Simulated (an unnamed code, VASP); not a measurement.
# Two plane-wave programs on MgSe

Contents of INCAR:

```
SYSTEM = MgSe
PREC = Accurate
ENCUT = 600
EDIFF = 1E-6
ISMEAR = 0
SIGMA = 0.01
LREAL = .FALSE.
LASPH = .TRUE.
NELM = 120
ALGO = Normal
ISIF = 2
LWAVE = .FALSE.
LCHARG = .FALSE.
GGA = CA
NBANDS = 11
GGA_COMPAT = .FALSE.
```

The input KPOINTS:

```
regular mesh
0
G
  6 6 6
  0 0 0
```

The input POSCAR:

```
MgSe
1.0
    0.0139410502      2.9511588545      2.9137733354
    2.9511588545      0.0139410502      2.9137733354
    2.9650999047      2.9650999047      0.0000000000
Mg Se
1 1
Direct
    0.0009794866      0.0009794866     -0.0009794866
    0.2490205134      0.2490205134      0.2509794866
```

Input for the unnamed code:

```yaml
crystal:
  lattice:
    - [0.0139410502, 2.9511588545, 2.9137733354]
    - [2.9511588545, 0.0139410502, 2.9137733354]
    - [2.9650999047, 2.9650999047, 0.0]
  atoms:
    - { symbol: Mg, position: [0.0009794866, 0.0009794866, -0.0009794866] }
    - { symbol: Se, position: [0.2490205134, 0.2490205134, 0.2509794866] }
basis:
  ecutwfc: 420
kpoints:
  mp_grid: { grid: [6, 6, 6] }
  band_path:
    path:
      - [0.0, 0.0, 0.0]
      - [0.0, 0.0, 0.0]
      - [0.0, 0.0, 0.0]
      - [0.0, 0.0, 0.0]
      - [0.0, 0.0, 0.0]
      - [0.0, 0.0, 0.0]
      - [0.0, 0.0, 0.0]
      - [0.0, 0.0, 0.0]
      - [0.0, 0.0, 0.0]
      - [0.0, 0.0, 0.0]
      - [0.0, 0.0, 0.0]
      - [0.0, 0.0, 0.0]
      - [0.0, 0.0, 0.0]
      - [0.0, 0.0, 0.0]
      - [0.0, 0.0, 0.0]
      - [0.0, 0.0, 0.0]
      - [0.0, 0.0, 0.0]
      - [0.0, 0.0, 0.0]
      - [0.0, 0.0, 0.0]
      - [0.0, 0.0, 0.0]
      - [0.0, 0.0, 0.0]
      - [0.0, 0.0, 0.0]
      - [0.0, 0.0, 0.0]
      - [0.0, 0.0, 0.0]
      - [0.0, 0.0, 0.0]
      - [0.0, 0.0, 0.0]
      - [0.3, 0.3, 0.0]
      - [0.3166666667, 0.3166666667, 0.0]
      - [0.3333333333, 0.3333333333, 0.0]
      - [0.35, 0.35, 0.0]
      - [0.3666666667, 0.3666666667, 0.0]
      - [0.3833333333, 0.3833333333, 0.0]
      - [0.4, 0.4, 0.0]
      - [0.4166666667, 0.4166666667, 0.0]
      - [0.4333333333, 0.4333333333, 0.0]
      - [0.45, 0.45, 0.0]
      - [0.4666666667, 0.4666666667, 0.0]
      - [0.4833333333, 0.4833333333, 0.0]
      - [0.5, 0.5, 0.0]
      - [0.0, 0.3, 0.3]
      - [0.0, 0.3166666667, 0.3166666667]
      - [0.0, 0.3333333333, 0.3333333333]
      - [0.0, 0.35, 0.35]
      - [0.0, 0.3666666667, 0.3666666667]
      - [0.0, 0.3833333333, 0.3833333333]
      - [0.0, 0.4, 0.4]
      - [0.0, 0.4166666667, 0.4166666667]
      - [0.0, 0.4333333333, 0.4333333333]
      - [0.0, 0.45, 0.45]
      - [0.0, 0.4666666667, 0.4666666667]
      - [0.0, 0.4833333333, 0.4833333333]
      - [0.0, 0.5, 0.5]
      - [0.5, 0.5, 0.5]
      - [0.5, 0.5, 0.5]
      - [0.5, 0.5, 0.5]
      - [0.5, 0.5, 0.5]
      - [0.5, 0.5, 0.5]
      - [0.5, 0.5, 0.5]
      - [0.5, 0.5, 0.5]
      - [0.5, 0.5, 0.5]
      - [0.5, 0.5, 0.5]
      - [0.5, 0.5, 0.5]
      - [0.5, 0.5, 0.5]
      - [0.5, 0.5, 0.5]
      - [0.5, 0.5, 0.5]
      - [0.0, 0.0, 0.5]
      - [0.0, 0.0, 0.5]
      - [0.0, 0.0, 0.5]
      - [0.0, 0.0, 0.5]
      - [0.0, 0.0, 0.5]
      - [0.0, 0.0, 0.5]
      - [0.0, 0.0, 0.5]
      - [0.0, 0.0, 0.5]
      - [0.0, 0.0, 0.5]
      - [0.0, 0.0, 0.5]
      - [0.0, 0.0, 0.5]
      - [0.0, 0.0, 0.5]
      - [0.0, 0.0, 0.5]
    npoints: 1
hamiltonian:
  xc: lda
scf:
  occupations: { method: fixed }
  n_extra_bands: 5
output:
  eigenvalues: true
```

Alike in both runs: task single point; functional LDA; k mesh 6 × 6 × 6; no spin polarisation.

|  | VASP | unnamed code |
| --- | --- | --- |
| version | VASP 6.6.1 | unnamed code |
| potentials or method | VASP PAW LDA potentials, release 64 (Mg, Se), cutoff 600 eV | scalar-relativistic, plane waves, PAW |
| occupations | gaussian, width 0.01 eV | fixed |
| valence electrons in the cell | 8 | 26 |

VASP gave:

- gap on the k mesh at the Fermi level (eV): 2.53
- least direct gap on the mesh (eV): 2.53

Problem. Which values does the unnamed code return?

Solution. gap on the k mesh at the Fermi level (eV): 2.51; least direct gap on the mesh (eV): 2.51.

LDA's correlation is that of Perdew and Zunger in VASP and of Perdew and Wang (1992) in the unnamed code. VASP's potentials hold 8 valence electrons a cell and the unnamed code's 26, so a difference there can come from the potentials and not from the codes.

Time and hardware:

- unnamed code: 3.4 s of wall time on 4 threads of an Arm Neoverse N1, started by `dft run input.yaml --threads 4 --pin off --max-ram 8192MiB --backend cpu --events-out ev --progress --plain --runs-dir out`.

Each run was timed once on a shared host, so it is rough. A run may also have computed things that aren't shown. The unnamed code was a development build.
